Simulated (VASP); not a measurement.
A run of VASP 6.6.1 is set up as follows.

File POSCAR:

```
K
1.0
    0.0000000000      3.4936290025      3.2901166335
    3.4936290025      0.0000000000      3.2901166335
    3.4936290025      3.4936290025      0.0000000000
K
1
Direct
    0.0000000000      0.0000000000      0.0000000000
```

INCAR.step1

```
SYSTEM = K
PREC = Accurate
ENCUT = 520
ISMEAR = 0
SIGMA = 0.15
LREAL = .False.
LASPH = .True.
NELM = 100
NBANDS = 10
GGA = PE
ALGO = Normal
EDIFF = 1E-4
LWAVE = .True.
LCHARG = .False.
```

File INCAR.step2:

```
SYSTEM = K
PREC = Accurate
ENCUT = 520
EDIFF = 1E-6
ISMEAR = 0
SIGMA = 0.15
LREAL = .False.
LASPH = .True.
NELM = 100
ALGO = Normal
ISIF = 2
LWAVE = .False.
LCHARG = .True.
METAGGA = R2SCAN
LMIXTAU = .True.
LELF = .True.
LVHAR = .True.
NBANDS = 10
ISTART = 1
```

File KPOINTS:

```
regular mesh
0
Gamma
  12 12 12
  0 0 0
```

Potentials or basis: VASP PAW PBE potentials, release 64 (K_sv).

Run with:

```bash
$ cat potpaw_PBE.64/K_sv/POTCAR > POTCAR
$ cp INCAR.step1 INCAR
$ mpirun -np 1 vasp_std > vasp.out
$ cp INCAR.step2 INCAR
$ mpirun -np 1 vasp_std > vasp.out
```

Question: What does it give for the band gap on the k mesh?

Answer: Zero (an odd number of electrons rules out a gap without spin polarisation).

Question: Predict the pressure.

Answer: -0.2 GPa.

Caveat: the cell differs from its parent crystal (strain +0.030 along x and y, -0.030 along z); the PAW data sets were made with another functional, which shifts forces and pressure a little.

Time and hardware: the r2SCAN single point behind this took 7.1 min (wall time) on one MPI rank of AMD EPYC 7R13 (Zen 3). The host was shared with other jobs.
